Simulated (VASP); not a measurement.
# Pr2B (P-4m2) in VASP: notebook, part 2 of 2

VASP 6.6.1. The steps go on from the part before.

### Step 3. Single point, PBE

File INCAR:

```
ALGO = Normal
EDIFF = 1E-6
ENCUT = 600
GGA = PE
GGA_COMPAT = False
ISIF = 2
ISMEAR = 0
LASPH = True
LCHARG = False
LMAXMIX = 6
LREAL = False
LWAVE = False
NBANDS = 22
NELM = 200
PREC = Accurate
SIGMA = 0.1
```

File KPOINTS:

```
k-points
0
Gamma
  4 4 4
```

File POSCAR:

```
Pr2B
1.0
    4.5678212206      0.0000000000      0.0000000000
    0.0000000000      4.5678212206      0.0000000000
    0.0000000000      0.0000000000      3.7974540184
Pr B
2 1
Direct
    0.5000000000      0.0000000000      0.6642068187
    0.0000000000      0.5000000000      0.3357931813
    0.0000000000      0.0000000000      0.0000000000
```

Potentials or basis: VASP PAW PBE potentials, release 64 (Pr, B).

Run with:

```sh
$ cat potpaw_PBE.64/Pr/POTCAR potpaw_PBE.64/B/POTCAR > POTCAR
$ mpirun -np 1 vasp_std > vasp.out
```

OUTCAR:

```text
EDIFF = 1E-6
   ENCUT = 600
   GGA = PE
   ISIF = 2
   ISMEAR = 0
   LASPH = True
   LREAL = False
   NELM = 200
   PREC = Accurate

 ion  position               nearest neighbor table
   1  0.500  0.000  0.664-   3 2.62   3 2.62   2 3.46   2 3.46   2 3.46   2 3.46
   2  0.000  0.500  0.336-   3 2.62   3 2.62   1 3.46   1 3.46   1 3.46   1 3.46
   3  0.000  0.000  0.000-   1 2.62   2 2.62   2 2.62   1 2.62

  LATTYP: Found a simple tetragonal cell.
 ALAT       =     4.5678212206
 C/A-ratio  =     0.8313490907

  Lattice vectors:

 A1 = (   4.5678212206,   0.0000000000,   0.0000000000)
 A2 = (   0.0000000000,   4.5678212206,   0.0000000000)
 A3 = (   0.0000000000,   0.0000000000,   3.7974540184)

Analysis of symmetry for initial positions (statically):
=====================================================================
 Subroutine PRICEL returns:
 Original cell was already a primitive cell.

[... 158 lines left out ...]
  ext. energy  EPLUGINS =         0.00000000
  ---------------------------------------------------
  free energy    TOTEN  =       -16.15269186 eV

  energy without entropy =      -15.98322967  energy(sigma->0) =      -16.06796077

 E-fermi :   5.4125     XC(G=0):  -9.9946

 val. band max:        5.4099789015   @ k =   0.2500   0.2500   0.2500
 cond. band min:       5.4137411978   @ k =   0.0000   0.0000   0.5000
 fundamental gap:      0.0037622963
 Fermi energy:         5.4125317978

 k-point     1 :       0.0000    0.0000    0.0000
  band No.  band energies     occupation
      1     -30.4153      2.00000
      2     -30.1894      2.00000
      3     -12.7954      2.00000
      4     -12.7954      2.00000
      5     -12.1782      2.00000
      6     -11.9679      2.00000
[... 439 lines left out ...]
     21       5.6456      0.00098
     22       5.6835      0.00013

------------------------ aborting loop because EDIFF is reached ----------------------------------------

  FORCE on cell =-STRESS in cart. coord.  units (eV):
  Direction    XX          YY          ZZ          XY          YZ          ZX
  --------------------------------------------------------------------------------------
  -------------------------------------------------------------------------------------
  Total       -3.9485042     -3.9485042     -4.2026132      0.0000000      0.0000000      0.0000000
  in kB      -79.8421940    -79.8421940    -84.9805005      0.0000000      0.0000000      0.0000000
  external PRESSURE =     -81.5549628 kB  Pullay stress =       0.0000000 kB

 VOLUME and BASIS-vectors are now :
 -----------------------------------------------------------------------------
  energy-cutoff  :      600.00
  volume of cell :       79.23
      direct lattice vectors                 reciprocal lattice vectors
     4.567821221  0.000000000  0.000000000     0.218922754  0.000000000  0.000000000
     0.000000000  4.567821221  0.000000000     0.000000000  0.218922754  0.000000000
     0.000000000  0.000000000  3.797454018     0.000000000  0.000000000  0.263334327

 POSITION                                       TOTAL-FORCE (eV/Angst)
 -----------------------------------------------------------------------------------
      2.28391      0.00000      2.52229         0.000000     -0.000000     -0.046295
      0.00000      2.28391      1.27516         0.000000     -0.000000      0.046295
      0.00000      0.00000      0.00000         0.000000      0.000000      0.000000
 -----------------------------------------------------------------------------------
    total drift:                                0.000000      0.000000      0.000000

  FREE ENERGIE OF THE ION-ELECTRON SYSTEM (eV)
  ---------------------------------------------------
  free  energy   TOTEN  =       -16.1526918622 eV

  energy  without entropy=      -15.9832296683  energy(sigma->0) =      -16.06796077
```

stdout:

```text
POSCAR found type information on POSCAR PrB
 POSCAR found :  2 types and       3 ions
 scaLAPACK will be used
 LDA part: xc-table for (Slater+PW92), standard interpolation
 POSCAR, INCAR and KPOINTS ok, starting setup
 FFT: planning ... GRIDC
 FFT: planning ... GRID_SOFT
 FFT: planning ... GRID
 WAVECAR not read
 entering main loop
```

It took 4.2 min on 1 thread of Intel Xeon 8481C, shared host; peak memory 0.22 GiB.

What came out:

```yaml
Free_energy: -16.1527 eV
Pressure: -8.2 GPa
Largest_force: 0.046 eV/Å
Band_gap_on_the_k_mesh: zero (an odd number of electrons rules out a gap without spin polarisation)
```

Forces on the atoms (eV/Å):
```
Pr   0.000  0.000 -0.046
Pr   0.000  0.000  0.046
B    0.000  0.000  0.000
```

Levels at points of the mesh, in eV from the Fermi level:
```csv
k point,band 12,band 13,band 14,band 15,band 16,band 17
"(0.00, 0.00, 0.00)",-0.36,-0.36,-0.07,0.03,0.03,0.03
"(0.50, 0.00, 0.00)",-0.47,-0.46,-0.06,-0.02,0.01,0.10
"(0.50, 0.50, 0.00)",-0.47,-0.07,-0.06,0.04,0.10,0.11
"(0.00, 0.00, 0.50)",-1.44,-0.70,-0.07,0.00,0.04,0.07
"(0.50, 0.00, 0.50)",-1.28,-0.16,0.01,0.06,0.07,0.09
"(0.50, 0.50, 0.50)",-0.57,-0.57,0.01,0.05,0.05,0.19
```

Caveat: the k points lie up to 0.41 Å⁻¹ apart, too coarse for converged energies and pressures of a metal; spin-orbit coupling is left out, which moves the levels of the heavy elements; semilocal functionals describe open f shells poorly, which spoils levels, moments and volumes.
